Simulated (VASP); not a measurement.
A run of VASP 6.6.1 is set up as follows.

Contents of INCAR:

```
SYSTEM = SiNi
PREC     = Accurate       ! precision mode
ENCUT    = 600            ! plane-wave cutoff, eV
EDIFF    = 1E-6           ! SCF threshold, eV
ISMEAR   = 1              ! smearing method
SIGMA    = 0.1            ! smearing width, eV
LREAL    = .False.        ! projectors in reciprocal space
LASPH    = .True.         ! aspherical terms in the spheres
NELM     = 120            ! most SCF steps
ALGO     = Normal         ! electronic algorithm
ISIF     = 2              ! what is computed and relaxed
LWAVE    = .False.        ! write WAVECAR
LCHARG   = .True.         ! write CHGCAR
LELF     = .True.         ! ELF
LVHAR    = .True.       
NBANDS   = 70             ! bands
GGA_COMPAT= .False.
```

The input KPOINTS:

```
Automatic mesh
0
Gamma
  4 4 4
  0 0 0
```

File POSCAR:

```
SiNi
1.0
    0.0000000000      3.3970617449      5.5985038578
    5.1384089436      0.0000000000      5.5985038578
    5.1384089436      3.3970617449      0.0000000000
Si Ni
8 8
Direct
    0.2574661397      0.3283717863      0.4925338603
    0.7574661397      0.8283717863      0.9925338603
    0.2425338603      0.1716282137      0.0074661397
    0.7425338603      0.6716282137      0.5074661397
    0.1716282137      0.7425338603      0.5783717863
    0.6716282137      0.2425338603      0.0783717863
    0.3283717863      0.7574661397      0.9216282137
    0.8283717863      0.2574661397      0.4216282137
    0.2150833354      0.4734900666      0.0349166646
    0.7150833354      0.9734900666      0.5349166646
    0.2849166646      0.0265099334      0.4650833354
    0.7849166646      0.5265099334      0.9650833354
    0.0265099334      0.7849166646      0.2234900666
    0.5265099334      0.2849166646      0.7234900666
    0.4734900666      0.7150833354      0.2765099334
    0.9734900666      0.2150833354      0.7765099334
```

Potentials or basis: VASP PAW LDA potentials, release 64 (Si, Ni).

The run is started by

```sh
$ cat potpaw_LDA.64/Si/POTCAR potpaw_LDA.64/Ni/POTCAR > POTCAR
$ mpirun -np 1 vasp_std > vasp.out
```

(1) Estimate the largest force.

(2) Predict the pressure.

Results:

(1) 0.143 eV/Å.

(2) -10.3 GPa.

Caveat: the cell stands under tension.

The LDA single point behind this (16 atoms in its input) took 11 min of wall time on one MPI rank of virtual AMD Turin. The host was shared with other jobs, which can slow a run.
